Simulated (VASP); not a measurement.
GaAs: single point with PBE

GaAs:

```xyz
2
Lattice="0.0251 2.8767 2.8767 2.8767 0.0251 2.8767 2.8767 2.8767 0.0251" Properties=species:S:1:pos:R:3 pbc="T T T"
Ga    0.0032    0.0032    0.0032
As    1.4415    1.4415    1.4415
```

```
Program                : VASP 6.6.1
Task                   : single point
Functional             : PBE
Potentials or basis    : VASP PAW PBE potentials, release 64 (Ga_d, As)
Cutoff                 : 520 eV
k mesh                 : 8 × 8 × 8
Occupations            : gaussian, width 0.01 eV
Spin                   : no spin polarisation
Dipole correction      : no
Further INCAR settings : ALGO = Normal; EDIFF = 1e-06; NBANDS = 16
```

```json
{"Pressure": "0.7 GPa", "Band gap on the k mesh": "0.20 eV, direct"}
```

Stress tensor (GPa, compression positive):
```
 0.69 -0.46 -0.46
-0.46  0.69 -0.46
-0.46 -0.46  0.69
```

Levels at points of the mesh, in eV from the valence-band top:
| k point | band 6 | band 7 | band 8 | band 9 | band 10 | band 11 | band 12 | band 13 |
| --- | --- | --- | --- | --- | --- | --- | --- | --- |
| (0.00, 0.00, 0.00) | -12.48 | -0.10 | 0.00 | 0.00 | 0.20 | 3.60 | 3.73 | 3.73 |
| (0.50, 0.00, 0.00) | -10.82 | -6.46 | -1.16 | -1.11 | 0.82 | 4.54 | 4.60 | 7.66 |
| (0.50, 0.50, 0.00) | -10.15 | -6.67 | -2.62 | -2.53 | 1.48 | 1.67 | 9.80 | 9.82 |
| (0.50, 0.50, 0.50) | -10.88 | -6.48 | -1.05 | -1.05 | 0.98 | 4.65 | 4.65 | 7.74 |

Wall time 46 s on 1 thread of AMD EPYC 7R13 Processor (Zen 3) (shared host), peak memory 0.17 GiB.
